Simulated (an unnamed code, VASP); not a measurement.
## Al3GaN4 in VASP and in the unnamed code

POSCAR

```
Al3GaN4
1.0
    4.4012372935      0.0000000000      0.0000000000
    0.0000000000      4.4012372935      0.0000000000
    0.0000000000      0.0000000000      4.4012372935
Al Ga N
3 1 4
Direct
    0.5000000000      0.5000000000      0.0000000000
    0.5000000000      0.0000000000      0.5000000000
    0.0000000000      0.5000000000      0.5000000000
   -0.0107160826     -0.0107160826      0.0000000000
    0.7444581597      0.7444581597      0.2555418403
    0.7444581597      0.2555418403      0.7444581597
    0.2555418403      0.7444581597      0.7444581597
    0.2555418403      0.2555418403      0.2555418403
```

INCAR.step1

```
SYSTEM = Al3GaN4
PREC = Accurate ; ENCUT = 520
ISMEAR = 0 ; SIGMA = 0.05
LREAL = .False. ; LASPH = .True.
NELM = 80 ; NBANDS = 31
GGA = PE ; ALGO = Normal
EDIFF = 1E-4 ; LWAVE = .True.
LCHARG = .False.
```

Contents of INCAR.step2:

```
SYSTEM = Al3GaN4
PREC = Accurate ; ENCUT = 520
EDIFF = 1E-7 ; ISMEAR = 0
SIGMA = 0.05 ; LREAL = .False.
LASPH = .True. ; NELM = 80
ALGO = Normal ; ISIF = 2
LWAVE = .False. ; LCHARG = .True.
METAGGA = R2SCAN ; LMIXTAU = .True.
LELF = .True. ; LVHAR = .True.
NBANDS = 31 ; ISTART = 1
```

KPOINTS

```
regular mesh
0
Gamma
  6 6 6
  0 0 0
```

Input for the unnamed code:

```yaml
crystal:
  lattice:
    - [4.4012372935, 0.0, 0.0]
    - [0.0, 4.4012372935, 0.0]
    - [0.0, 0.0, 4.4012372935]
  atoms:
    - { symbol: Al, position: [0.5, 0.5, 0.0] }
    - { symbol: Al, position: [0.5, 0.0, 0.5] }
    - { symbol: Al, position: [0.0, 0.5, 0.5] }
    - { symbol: Ga, position: [-0.0107160826, -0.0107160826, 0.0] }
    - { symbol: "N", position: [0.7444581597, 0.7444581597, 0.2555418403] }
    - { symbol: "N", position: [0.7444581597, 0.2555418403, 0.7444581597] }
    - { symbol: "N", position: [0.2555418403, 0.7444581597, 0.7444581597] }
    - { symbol: "N", position: [0.2555418403, 0.2555418403, 0.2555418403] }
basis:
  ecutwfc: 500
kpoints:
  mp_grid: { grid: [6, 6, 6] }
hamiltonian:
  xc: r2scan
scf:
  occupations: { method: gaussian, width: 0.05 }
output:
  forces: true
  stress: true
  eigenvalues: true
```

Alike in both runs: task single point; functional r2SCAN; k mesh 6 × 6 × 6; occupations gaussian, width 0.05 eV; no spin polarisation.

|  | VASP | unnamed code |
| --- | --- | --- |
| version | VASP 6.6.1 | unnamed code |
| potentials or method | VASP PAW PBE potentials, release 64 (Al, Ga_d, N) | scalar-relativistic, plane waves, PAW |
| plane-wave cutoff (eV) | 520 | 500 |
| valence electrons in the cell | 42 | 42 |

```csv
,VASP,unnamed code,unnamed code less VASP
gap on the k mesh at the Fermi level (eV),3.72,3.73,+0.005
least direct gap on the mesh (eV),3.72,3.73,+0.005
pressure (GPa),0.1,0.1,+0.01
"traceless stress, the component that is largest in VASP (GPa)",-0.85,-0.82,+0.038
rms of the force components (eV/Å),0.312,0.308,-0.0034
```

VASP's potentials were made for PBE, not for r2SCAN. Atom by atom the forces differ by 0.031 eV/Å (rms over components). With one functional, cell and mesh, what is left measures potentials, basis and numerics.

How long it took:

|  | VASP | unnamed code |
| --- | --- | --- |
| wall time | not given | 20 s |
| run on | 1 core | 2 threads |
| processor | Intel Xeon 6975P-C (Granite Rapids) | Intel Xeon Platinum 8259CL (Skylake/Cascade Lake) |
| launch command | `mpirun -np 1 vasp_std > vasp.out` | `dft run input.yaml --threads 2 --pin off --max-ram 5120MiB --backend cpu --events-out ev --progress --plain --runs-dir out` |

Each run was timed once on a shared host, so it is rough. A time includes anything else that the run computed. The unnamed code was a development build. These times show the scale of the cost.
